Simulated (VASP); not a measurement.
# SiB in VASP: a series of runs

Runs on SiB. Level: PBE. Tasks: single point.

All numbers are computed with VASP 6.6.1; they aren't measurements. Logs are shortened: lines on timing, memory, paths and dates and some standing lists are left out, and cuts for length are marked.

### Step 1. The cell of the first run

It takes space group P4/mmm (No. 123, tetragonal). Conventional cell: a = 2.585 Å, b = 2.585 Å, c = 2.963 Å, α = 90.00°, β = 90.00°, γ = 90.00°. Within 3.1 Å of Si (site symmetry 4/mmm) lie 8 B at 2.35 Å and 6 Si at 2.58 to 2.96 Å. B (site symmetry 4/mmm) has 8 Si at 2.35 Å and 6 B at 2.58 to 2.96 Å within 3.1 Å.

The cell was generated, and may not be a known phase.

### Step 2. Single point, PBE

INCAR

```
ALGO = Normal ; EDIFF = 1E-6
ENCUT = 500 ; GGA = PE
GGA_COMPAT = False ; ISIF = 2
ISMEAR = 0 ; LASPH = True
LCHARG = False ; LREAL = False
LWAVE = False ; NBANDS = 10
NELM = 120 ; PREC = Accurate
SIGMA = 0.2
```

KPOINTS

```
k-points
0
Gamma
  7 7 6
```

POSCAR

```
SiB
1.0
    2.5848165417      0.0000000000      0.0000000000
    0.0000000000      2.5848165417      0.0000000000
    0.0000000000      0.0000000000      2.9625066232
Si B
1 1
Direct
    0.5000000000      0.5000000000      0.5000000000
    0.0000000000      0.0000000000      0.0000000000
```

Potentials or basis: VASP PAW PBE potentials, release 64 (Si, B).

On the command line:

```
$ cat potpaw_PBE.64/Si/POTCAR potpaw_PBE.64/B/POTCAR > POTCAR
$ mpirun -np 1 vasp_std > vasp.out
```

OUTCAR:

```text
EDIFF = 1E-6
   ENCUT = 500
   GGA = PE
   ISIF = 2
   ISMEAR = 0
   LASPH = True
   LREAL = False
   NELM = 120
   PREC = Accurate

 ion  position               nearest neighbor table
   1  0.500  0.500  0.500-   2 2.35   2 2.35   2 2.35   2 2.35   2 2.35   2 2.35   2 2.35   2 2.35

   2  0.000  0.000  0.000-   1 2.35   1 2.35   1 2.35   1 2.35   1 2.35   1 2.35   1 2.35   1 2.35

  LATTYP: Found a simple tetragonal cell.
 ALAT       =     2.5848165417
 C/A-ratio  =     1.1461187188

  Lattice vectors:

 A1 = (   2.5848165417,   0.0000000000,   0.0000000000)
 A2 = (   0.0000000000,   2.5848165417,   0.0000000000)
 A3 = (   0.0000000000,   0.0000000000,   2.9625066232)

Analysis of symmetry for initial positions (statically):
=====================================================================
 Subroutine PRICEL returns:
 Original cell was already a primitive cell.

 Routine SETGRP: Setting up the symmetry group for a
 simple tetragonal supercell.

 Subroutine GETGRP returns: Found 16 space group operations
 (whereof 16 operations were pure point group operations)
 out of a pool of 16 trial point group operations.

The static configuration has the point symmetry D_4h.

Analysis of symmetry for dynamics (positions and initial velocities):
=====================================================================
 Subroutine PRICEL returns:
 Original cell was already a primitive cell.

 Routine SETGRP: Setting up the symmetry group for a
 simple tetragonal supercell.

 Subroutine GETGRP returns: Found 16 space group operations
 (whereof 16 operations were pure point group operations)
 out of a pool of 16 trial point group operations.

The dynamic configuration has the point symmetry D_4h.

 Subroutine INISYM returns: Found 16 space group operations
 (whereof 16 operations are pure point group operations),
 and found     1 'primitive' translations

----------------------------------------------------------------------------------------

                                     Primitive cell

  volume of cell :      19.7933

  direct lattice vectors                    reciprocal lattice vectors
     2.584816542  0.000000000  0.000000000     0.386874652  0.000000000  0.000000000
     0.000000000  2.584816542  0.000000000     0.000000000  0.386874652  0.000000000
     0.000000000  0.000000000  2.962506623     0.000000000  0.000000000  0.337551988

  length of vectors
     2.584816542  2.584816542  2.962506623     0.386874652  0.386874652  0.337551988

  position of ions in fractional coordinates (direct lattice)
     0.500000000  0.500000000  0.500000000
     0.000000000  0.000000000  0.000000000
[... 87 lines left out ...]
   PSTRESS=    0.0 pullay stress
   NELECT =       7.0000    total number of electrons
   NUPDOWN=      -1.0000    fix difference up-down
   EMIN   =  10.00;   EMAX   =-10.00  energy-range for DOS
   EFERMI =   0.00;   METHOD = LEGACY
   ISMEAR =     0;   SIGMA  =   0.20  broadening in eV -4-tet -1-fermi 0-gaus
   EFERMI_NEDOS =   21; number of points for ismear=-14 and -15
   IALGO  =     38    algorithm
   IMIX   =      4    mixing-type and parameters
     AMIX     =   0.40;   BMIX     =  1.00
     AMIX_MAG =   1.60;   BMIX_MAG =  1.00
  volume/ion in A,a.u.               =       9.90        66.79
  Fermi-wavevector in a.u.,A,eV,Ry     =   1.157714  2.187762 18.235909  1.340301
  Thomas-Fermi vector in A             =   2.294323
   LORBIT       =      0    0 simple, 1 ext, 2 COOP (PROOUT), +10 PAW based schemes
   GGA     = PE    functional components
   LHFCALC =     F    Hartree Fock is set to
   AEXX    =    0.0000 exact exchange contribution
   IVDW    =     0    specifies the selected vdW correction
   LEPSILON=     F    determine dielectric tensor
   LRPA    =     F    only Hartree local field effects (RPA)
 non-spin polarized calculation
 Gauss-broadening in eV      SIGMA  =   0.20
  energy-cutoff  :      500.00
  volume of cell :       19.79
 maximum number of plane-waves:       516
 NGX is ok and might be reduce to    20

 number of electron       7.0000000 magnetization

 Free energy of the ion-electron system (eV)
  ---------------------------------------------------
  ext. energy  EPLUGINS =         0.00000000
  ---------------------------------------------------
  free energy    TOTEN  =        -9.87101274 eV

  energy without entropy =       -9.85943370  energy(sigma->0) =       -9.86522322

 E-fermi :  10.4326     XC(G=0): -11.9216

 val. band max:       10.3713467115   @ k =   0.1429   0.1429   0.3333
 cond. band min:      10.4385084762   @ k =   0.1429   0.0000   0.3333
 fundamental gap:      0.0671617647
 Fermi energy:        10.4325717944

 k-point     1 :       0.0000    0.0000    0.0000
  band No.  band energies     occupation
      1      -5.5137      2.00000
      2       7.8398      2.00000
      3      11.8783      0.00000
      4      12.0406      0.00000
      5      12.0406      0.00000
      6      15.8776      0.00000
      7      17.7991      0.00000
      8      23.5523      0.00000
      9      24.2635      0.00000
     10      24.2635      0.00000
[... 287 lines left out ...]
 k-point    24 :       0.4286    0.0000    0.3333
  band No.  band energies     occupation
      1      -0.0814      2.00000
      2       2.6964      2.00000
      3       5.0492      2.00000
      4       7.8279      2.00000
      5      15.6914      0.00000
      6      20.1137      0.00000
      7      20.7620      0.00000
      8      21.5307      0.00000
      9      24.0840      0.00000
     10      24.6418      0.00000

 [... further k-points ...]

------------------------ aborting loop because EDIFF is reached ----------------------------------------

  FORCE on cell =-STRESS in cart. coord.  units (eV):
  Direction    XX          YY          ZZ          XY          YZ          ZX
  --------------------------------------------------------------------------------------
  -------------------------------------------------------------------------------------
  Total       -0.0527886     -0.0527886      0.0106390      0.0000000     -0.0000000      0.0000000
  in kB       -4.2729913     -4.2729913      0.8611805      0.0000000     -0.0000000      0.0000000
  external PRESSURE =      -2.5616007 kB  Pullay stress =       0.0000000 kB

 VOLUME and BASIS-vectors are now :
 -----------------------------------------------------------------------------
  energy-cutoff  :      500.00
  volume of cell :       19.79
      direct lattice vectors                 reciprocal lattice vectors
     2.584816542  0.000000000  0.000000000     0.386874652  0.000000000  0.000000000
     0.000000000  2.584816542  0.000000000     0.000000000  0.386874652  0.000000000
     0.000000000  0.000000000  2.962506623     0.000000000  0.000000000  0.337551988

 POSITION                                       TOTAL-FORCE (eV/Angst)
 -----------------------------------------------------------------------------------
      1.29241      1.29241      1.48125         0.000000      0.000000      0.000000
      0.00000      0.00000      0.00000         0.000000      0.000000      0.000000
 -----------------------------------------------------------------------------------
    total drift:                                0.000000      0.000000     -0.000000

  FREE ENERGIE OF THE ION-ELECTRON SYSTEM (eV)
  ---------------------------------------------------
  free  energy   TOTEN  =        -9.8710127450 eV

  energy  without entropy=       -9.8594336963  energy(sigma->0) =       -9.86522322
```

stdout:

```text
POSCAR found type information on POSCAR SiB
 POSCAR found :  2 types and       2 ions
 scaLAPACK will be used
 LDA part: xc-table for (Slater+PW92), standard interpolation
 POSCAR, INCAR and KPOINTS ok, starting setup
 FFT: planning ... GRIDC
 FFT: planning ... GRID_SOFT
 FFT: planning ... GRID
 WAVECAR not read
 entering main loop
```

It took 9.7 s on 1 thread of Intel Xeon 8259CL, shared host; peak memory 0.12 GiB.

What came out:

```yaml
Free_energy: -9.8710 eV
Pressure: -0.3 GPa
Band_gap_on_the_k_mesh: zero (an odd number of electrons rules out a gap without spin polarisation)
```

Stress tensor (GPa, compression positive):
```
-0.43  0.00  0.00
 0.00 -0.43  0.00
 0.00  0.00  0.09
```

Levels at points of the mesh, in eV from the Fermi level:
| k point | band 1 | band 2 | band 3 | band 4 | band 5 | band 6 | band 7 |
| --- | --- | --- | --- | --- | --- | --- | --- |
| (0.00, 0.00, 0.00) | -15.95 | -2.59 | 1.45 | 1.61 | 1.61 | 5.45 | 7.37 |
| (0.00, 0.00, 0.50) | -12.47 | -11.68 | 3.70 | 3.70 | 7.49 | 7.49 | 7.75 |

Caveat: an odd number of electrons without spin polarisation forces a metal; a magnetic or distorted state may lie lower.

### Step 3. Single point, PBE

This run uses another cell than the first one, of 12.05 Å³/atom.

INCAR

```
SYSTEM = SiB
PREC = Accurate
ENCUT = 500
EDIFF = 1E-6
ISMEAR = 0
SIGMA = 0.2
LREAL = .False.
LASPH = .True.
NELM = 120
ALGO = Normal
ISIF = 2
LWAVE = .False.
LCHARG = .False.
GGA = PE
NBANDS = 10
GGA_COMPAT = .False.
```

KPOINTS

```
regular mesh
0
Gamma
  7 7 6
  0 0 0
```

POSCAR

```
SiB
1.0
    2.4295461058      0.0000000000      0.0000000000
    0.0000000000      2.4295461058      0.0000000000
    0.0000000000      0.0000000000      4.0815427902
Si B
1 1
Direct
    0.5000000000      0.5000000000      0.0000000000
    0.5000000000      0.5000000000      0.5000000000
```

Potentials or basis: VASP PAW PBE potentials, release 64 (Si, B).

On the command line:

```
$ cat potpaw_PBE.64/Si/POTCAR potpaw_PBE.64/B/POTCAR > POTCAR
$ mpirun -np 1 vasp_std > vasp.out
```

It took 11 s on 1 thread of Intel Xeon 8259CL, shared host; peak memory 0.12 GiB.

The run converged. Its results:

```yaml
Free_energy: -9.9207 eV
Pressure: -0.1 GPa
Band_gap_on_the_k_mesh: zero (an odd number of electrons rules out a gap without spin polarisation)
```

Levels at points of the mesh, in eV from the Fermi level:
```tsv
k point	band 1	band 2	band 3	band 4	band 5	band 6
(0.00, 0.00, 0.00)	-13.60	-6.14	-5.01	6.29	6.29	8.71
(0.00, 0.00, 0.50)	-12.34	-10.62	1.77	5.45	6.89	6.89
```

Caveat: the k points lie up to 0.37 Å⁻¹ apart, too coarse for converged energies and pressures of a metal; an odd number of electrons without spin polarisation forces a metal; a magnetic or distorted state may lie lower.

### Step 4. Single point, PBE

This run uses another cell than the first one, of 11.86 Å³/atom.

INCAR

```
SYSTEM = SiB
  ALGO = Normal
  EDIFF = 1E-6
  ENCUT = 500
  GGA = PE
  GGA_COMPAT = .FALSE.
  ISIF = 2
  ISMEAR = 0
  LASPH = .TRUE.
  LCHARG = .FALSE.
  LREAL = .FALSE.
  LWAVE = .FALSE.
  NBANDS = 10
  NELM = 120
  PREC = Accurate
  SIGMA = 0.2
```

KPOINTS

```
k-points
0
G
  8 8 4
  0 0 0
```

POSCAR

```
SiB
1.0
    2.3829323770      0.0000000000      0.0000000000
    0.0000000000      2.3829323770      0.0000000000
    0.0000000000      0.0000000000      4.1772360268
Si B
1 1
Direct
    0.5000000000      0.5000000000      0.6103293981
    0.5000000000      0.5000000000      0.1107645219
```

Potentials or basis: VASP PAW PBE potentials, release 64 (Si, B).

On the command line:

```
$ cat potpaw_PBE.64/Si/POTCAR potpaw_PBE.64/B/POTCAR > POTCAR
$ mpirun -np 1 vasp_std > vasp.out
```

OUTCAR:

```text
SYSTEM = SiB
   EDIFF = 1E-6
   ENCUT = 500
   GGA = PE
   ISIF = 2
   ISMEAR = 0
   LASPH = .TRUE.
   LREAL = .FALSE.
   NELM = 120
   PREC = Accurate

 ion  position               nearest neighbor table
   1  0.500  0.500  0.610-   2 2.09   2 2.09
   2  0.500  0.500  0.111-   1 2.09   1 2.09

  LATTYP: Found a simple tetragonal cell.
 ALAT       =     2.3829323770
 C/A-ratio  =     1.7529813549

  Lattice vectors:

 A1 = (   2.3829323770,   0.0000000000,   0.0000000000)
 A2 = (   0.0000000000,   2.3829323770,   0.0000000000)
 A3 = (   0.0000000000,   0.0000000000,   4.1772360268)

Analysis of symmetry for initial positions (statically):
=====================================================================
 Subroutine PRICEL returns:
 Original cell was already a primitive cell.

 Routine SETGRP: Setting up the symmetry group for a
 simple tetragonal supercell.

 Subroutine GETGRP returns: Found  8 space group operations
 (whereof  8 operations were pure point group operations)
 out of a pool of 16 trial point group operations.

The static configuration has the point symmetry C_4v.

Analysis of symmetry for dynamics (positions and initial velocities):
=====================================================================
 Subroutine PRICEL returns:
 Original cell was already a primitive cell.

 Routine SETGRP: Setting up the symmetry group for a
 simple tetragonal supercell.

 Subroutine GETGRP returns: Found  8 space group operations
 (whereof  8 operations were pure point group operations)
 out of a pool of 16 trial point group operations.

The dynamic configuration has the point symmetry C_4v.

 Subroutine INISYM returns: Found  8 space group operations
 (whereof  8 operations are pure point group operations),
 and found     1 'primitive' translations

----------------------------------------------------------------------------------------

[... 117 lines left out ...]
   GGA     = PE    functional components
   LHFCALC =     F    Hartree Fock is set to
   AEXX    =    0.0000 exact exchange contribution
   IVDW    =     0    specifies the selected vdW correction
   LEPSILON=     F    determine dielectric tensor
   LRPA    =     F    only Hartree local field effects (RPA)
 non-spin polarized calculation
 Gauss-broadening in eV      SIGMA  =   0.20
  energy-cutoff  :      500.00
  volume of cell :       23.72
 maximum number of plane-waves:       612
 NGX is ok and might be reduce to    18

 number of electron       7.0000000 magnetization

 Free energy of the ion-electron system (eV)
  ---------------------------------------------------
  ext. energy  EPLUGINS =         0.00000000
  ---------------------------------------------------
  free energy    TOTEN  =        -9.83500258 eV

  energy without entropy =       -9.81494625  energy(sigma->0) =       -9.82497441

 E-fermi :   7.4346     XC(G=0): -11.0295

 val. band max:        7.3160112501   @ k =   0.2500   0.2500   0.0000
 cond. band min:       7.5052646254   @ k =   0.5000   0.5000   0.0000
 fundamental gap:      0.1892533753
 Fermi energy:         7.4345697796

 k-point     1 :       0.0000    0.0000    0.0000
  band No.  band energies     occupation
      1      -6.4073      2.00000
      2       1.0540      2.00000
      3       1.7286      2.00000
      4      14.3464      0.00000
      5      14.3464      0.00000
      6      16.2354      0.00000
      7      19.8411      0.00000
      8      20.2633      0.00000
      9      20.2633      0.00000
     10      20.3533      0.00000
[... 287 lines left out ...]
 k-point    24 :       0.5000    0.1250    0.2500
  band No.  band energies     occupation
      1      -0.4150      2.00000
      2       1.2459      2.00000
      3       3.0764      2.00000
      4       5.2863      2.00000
      5       9.7443      0.00000
      6      14.3393      0.00000
      7      14.5869      0.00000
      8      18.9950      0.00000
      9      20.3961      0.00000
     10      21.7366      0.00000

 [... further k-points ...]

------------------------ aborting loop because EDIFF is reached ----------------------------------------

  FORCE on cell =-STRESS in cart. coord.  units (eV):
  Direction    XX          YY          ZZ          XY          YZ          ZX
  --------------------------------------------------------------------------------------
  -------------------------------------------------------------------------------------
  Total        0.0208877      0.0208877     -0.0162925      0.0000000      0.0000000      0.0000000
  in kB        1.4108728      1.4108728     -1.1004910      0.0000000      0.0000000      0.0000000
  external PRESSURE =       0.5737515 kB  Pullay stress =       0.0000000 kB

 VOLUME and BASIS-vectors are now :
 -----------------------------------------------------------------------------
  energy-cutoff  :      500.00
  volume of cell :       23.72
      direct lattice vectors                 reciprocal lattice vectors
     2.382932377  0.000000000  0.000000000     0.419651019  0.000000000  0.000000000
     0.000000000  2.382932377  0.000000000     0.000000000  0.419651019  0.000000000
     0.000000000  0.000000000  4.177236027     0.000000000  0.000000000  0.239392745

 POSITION                                       TOTAL-FORCE (eV/Angst)
 -----------------------------------------------------------------------------------
      1.19147      1.19147      2.54949         0.000000      0.000000      0.028314
      1.19147      1.19147      0.46269         0.000000      0.000000     -0.028314
 -----------------------------------------------------------------------------------
    total drift:                               -0.000000     -0.000000     -0.000015

  FREE ENERGIE OF THE ION-ELECTRON SYSTEM (eV)
  ---------------------------------------------------
  free  energy   TOTEN  =        -9.8350025755 eV

  energy  without entropy=       -9.8149462459  energy(sigma->0) =       -9.82497441
```

stdout:

```text
POSCAR found type information on POSCAR SiB
 POSCAR found :  2 types and       2 ions
 scaLAPACK will be used
 LDA part: xc-table for (Slater+PW92), standard interpolation
 POSCAR, INCAR and KPOINTS ok, starting setup
 FFT: planning ... GRIDC
 FFT: planning ... GRID_SOFT
 FFT: planning ... GRID
 WAVECAR not read
 entering main loop
```

Run time: 11 s. Hardware: 1 thread of Intel Xeon 8259CL, shared host; peak memory 0.13 GiB.

Results:

- Free energy: -9.8350 eV
- Pressure: 0.1 GPa
- Largest force: 0.028 eV/Å
- Band gap on the k mesh: zero (an odd number of electrons rules out a gap without spin polarisation)

Forces on the atoms (eV/Å):
```
Si   0.000  0.000  0.028
B    0.000  0.000 -0.028
```

Stress tensor (GPa, compression positive):
```
 0.14  0.00  0.00
 0.00  0.14  0.00
 0.00  0.00 -0.11
```

Caveat: the k points lie up to 0.38 Å⁻¹ apart, too coarse for converged energies and pressures of a metal; an odd number of electrons without spin polarisation forces a metal; a magnetic or distorted state may lie lower.

### Step 5. Single point, PBE

This run uses another cell than the first one, of 10.93 Å³/atom.

INCAR

```
PREC = Accurate ; ENCUT = 500
EDIFF = 1E-6 ; ISMEAR = 0
SIGMA = 0.2 ; LREAL = False
LASPH = True ; NELM = 120
ALGO = Normal ; ISIF = 2
LWAVE = False ; LCHARG = False
GGA = PE ; NBANDS = 10
GGA_COMPAT = False
```

KPOINTS

```
Automatic mesh
0
Gamma
  6 6 9
```

POSCAR

```
SiB
1.0
    3.0529180054      0.0000000000      0.0000000000
    0.0000000000      3.0529180054      0.0000000000
    0.0000000000      0.0000000000      2.3447822771
Si B
1 1
Direct
    0.5000000000      0.5000000000      0.5000000000
    0.0000000000      0.0000000000      0.5000000000
```

On the command line:

```
$ cat potpaw_PBE.64/Si/POTCAR potpaw_PBE.64/B/POTCAR > POTCAR
$ mpirun -np 1 vasp_std > vasp.out
```

Run time: 10 s. Hardware: 1 thread of Intel Xeon 8259CL, shared host; peak memory 0.13 GiB.

The run converged. Its results:

```
Free energy            : -10.4625 eV
Pressure               : 0.0 GPa
Band gap on the k mesh : zero (an odd number of electrons rules out a gap without spin polarisation)
```

Stress tensor (GPa, compression positive):
```
-0.32  0.00  0.00
 0.00 -0.32  0.00
 0.00  0.00  0.54
```

Levels at points of the mesh, in eV from the Fermi level:
```csv
k point,band 1,band 2,band 3,band 4,band 5,band 6,band 7,band 8,band 9
"(0.00, 0.00, 0.00)",-14.15,-1.78,-1.78,0.52,3.85,7.25,11.57,11.57,11.76
"(0.50, 0.00, 0.00)",-10.98,-10.09,0.70,3.19,3.39,6.09,8.53,13.56,14.26
"(0.50, 0.50, 0.00)",-7.49,-6.91,-6.91,-6.70,9.40,14.17,14.17,14.26,15.29
```

Caveat: an odd number of electrons without spin polarisation forces a metal; a magnetic or distorted state may lie lower.

(Continued in part 2 of 2.)

The gap in the log of VASP goes by the Fermi energy; the results here count the filled bands.